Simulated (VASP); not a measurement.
Here is a VASP 6.6.1 calculation.

Contents of INCAR:

```
SYSTEM = MnO2
PREC = Accurate
ENCUT = 520
EDIFF = 1E-6
ISMEAR = -1
SIGMA = 0.05
LREAL = .FALSE.
LASPH = .TRUE.
NELM = 150
ALGO = Normal
ISIF = 2
LWAVE = .FALSE.
LCHARG = .FALSE.
ISPIN = 2
MAGMOM = 4 -4 0 0 0 0
LORBIT = 11
LMAXMIX = 4
GGA = PE
NBANDS = 38
```

File KPOINTS:

```
regular mesh
0
G
  6 6 9
  0 0 0
```

POSCAR

```
MnO2
1.0
    4.4004184607      0.0000000000      0.0000000000
    0.0000000000      4.4004184607      0.0000000000
    0.0000000000      0.0000000000      2.8670779400
Mn O
2 4
Direct
    0.5000000000      0.5000000000      0.5000000000
    0.0000000000      0.0000000000      0.0000000000
    0.8049161500      0.1950838500      0.5000000000
    0.6950838500      0.6950838500      0.0000000000
    0.1950838500      0.8049161500      0.5000000000
    0.3049161500      0.3049161500      0.0000000000
```

Potentials or basis: VASP PAW PBE potentials, release 64 (Mn_pv, O).

Command:

```sh
$ cat potpaw_PBE.64/Mn_pv/POTCAR potpaw_PBE.64/O/POTCAR > POTCAR
$ mpirun -np 1 vasp_std > vasp.out
```

(1) Predict the band gap on the k mesh.

(2) What does it give for the pressure?

Answers

(1) zero (filled and empty bands overlap).

(2) 3.9 GPa.

Caveat: the cell stands under pressure; semilocal functionals often make such compounds metallic where correlation or magnetic order opens a gap, which also shifts bond lengths.

Run time: the PBE single point behind this (6 atoms in its input) took 4.9 min on one MPI rank of Intel Xeon 8259CL. The host was shared, so the time is rough.
